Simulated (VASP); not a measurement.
# CdSe: single point with r2SCAN

Crystal: CdSe.

```xyz
2
Lattice="0.0000 3.0371 3.0371 3.0371 0.0000 3.0371 3.0371 3.0371 0.0000" Properties=species:S:1:pos:R:3 pbc="T T T"
Cd    0.0000    0.0000    0.0000
Se    1.5186    1.5186    1.5186
```

This cell differs from its parent crystal: strain -1.0%.

| Item | Value |
| --- | --- |
| Program | VASP 6.6.1 |
| Task | single point |
| Functional | r2SCAN |
| Potentials or basis | VASP PAW PBE potentials, release 64 (Cd, Se) |
| Cutoff | 520 eV |
| k mesh | 8 × 8 × 8 |
| Occupations | fermi-dirac, width 0.02 eV |
| Spin | non-collinear spin, zero start, spin-orbit coupling |
| Starting moments | [[0.0, 0.0, 0.0], [0.0, 0.0, 0.0]] μB |
| Dipole correction | no |
| Further INCAR settings | ALGO = Normal; EDIFF = 1e-07; NBANDS = 30 |

```json
{
  "Pressure": "1.9 GPa",
  "Net moment": "0.00 μB per cell",
  "Valence electrons inside the program's atomic spheres": "Cd 10.31; Se 3.92"
}
```

Moments on the atoms (μB; x, y, z):
```
Cd  0.00 0.00 0.00
Se  0.00 0.00 0.00
```

Wall time 8.5 min on 1 thread of Intel(R) Xeon(R) Platinum 8259CL CPU @ 2.50GHz (Skylake/Cascade Lake), on a shared host, peak memory 0.42 GiB.

Caveat: the cell differs from its parent crystal (strain -1.0%); the structure was generated, so it needn't be the stable form of CdSe; the PAW data sets were made with another functional, which shifts forces and pressure a little.
